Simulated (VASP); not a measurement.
Write the native input for VASP 6.6.1 that does the following.

```yaml
Task: single point
Functional: r2SCAN
Potentials_or_basis: VASP PAW PBE potentials, release 64 (Yb)
Cutoff: 520 eV
k_mesh: 12 × 12 × 12
Occupations: fermi-dirac, width 0.1 eV
Spin: no spin polarisation
Dipole_correction: no
Further_INCAR_settings: ALGO = Normal; EDIFF = 1e-06; NBANDS = 18
```

The system is Yb.

```
Yb
1.0
    -1.98279    1.98279    1.98279
     1.98279   -1.98279    1.98279
     1.98279    1.98279   -1.98279
Yb
1
Direct
  0.00000 0.00000 0.00000
```

This isn't the form of Yb at room conditions, which is fcc.

One way to write it, as run:

POSCAR

```
Yb
1.0
   -1.9827862970      1.9827862970      1.9827862970
    1.9827862970     -1.9827862970      1.9827862970
    1.9827862970      1.9827862970     -1.9827862970
Yb
1
Direct
    0.0000000000      0.0000000000      0.0000000000
```

INCAR.step1

```
SYSTEM = Yb
ALGO     = Normal         ! electronic algorithm
EDIFF    = 1E-4           ! SCF threshold, eV
ENCUT    = 520            ! plane-wave cutoff, eV
GGA      = PE             ! functional
ISMEAR   = -1             ! smearing method
LASPH    = .True.         ! aspherical terms in the spheres
LCHARG   = .False.        ! write CHGCAR
LREAL    = .False.        ! projectors in reciprocal space
LWAVE    = .True.         ! write WAVECAR
NBANDS   = 18             ! bands
NELM     = 60             ! most SCF steps
PREC     = Accurate       ! precision mode
SIGMA    = 0.1            ! smearing width, eV
```

INCAR.step2

```
SYSTEM = Yb
ALGO     = Normal         ! electronic algorithm
EDIFF    = 1E-6           ! SCF threshold, eV
ENCUT    = 520            ! plane-wave cutoff, eV
ISIF     = 2              ! what is computed and relaxed
ISMEAR   = -1             ! smearing method
ISTART   = 1            
LASPH    = .True.         ! aspherical terms in the spheres
LCHARG   = .False.        ! write CHGCAR
LMIXTAU  = .True.       
LREAL    = .False.        ! projectors in reciprocal space
LWAVE    = .False.        ! write WAVECAR
METAGGA  = R2SCAN         ! meta-GGA
NBANDS   = 18             ! bands
NELM     = 60             ! most SCF steps
PREC     = Accurate       ! precision mode
SIGMA    = 0.1            ! smearing width, eV
```

KPOINTS

```
k-points
0
Gamma
  12 12 12
  0 0 0
```

Potentials or basis: VASP PAW PBE potentials, release 64 (Yb).

The run is started by

```sh
$ cat potpaw_PBE.64/Yb/POTCAR > POTCAR
$ cp INCAR.step1 INCAR
$ mpirun -np 1 vasp_std > vasp.out
$ cp INCAR.step2 INCAR
$ mpirun -np 1 vasp_std > vasp.out
```

Results of the run:

- Pressure: 1.3 GPa
- Band gap on the k mesh: zero (bands 12 and 13 overlap by 0.87 eV)

Caveat: the PAW data sets were made with another functional, which shifts forces and pressure a little; spin-orbit coupling is left out, which moves the levels of the heavy elements.

Run time: 100 s on 1 thread of Intel(R) Xeon(R) 6975P-C (Granite Rapids) (shared host), peak memory 0.2 GiB.
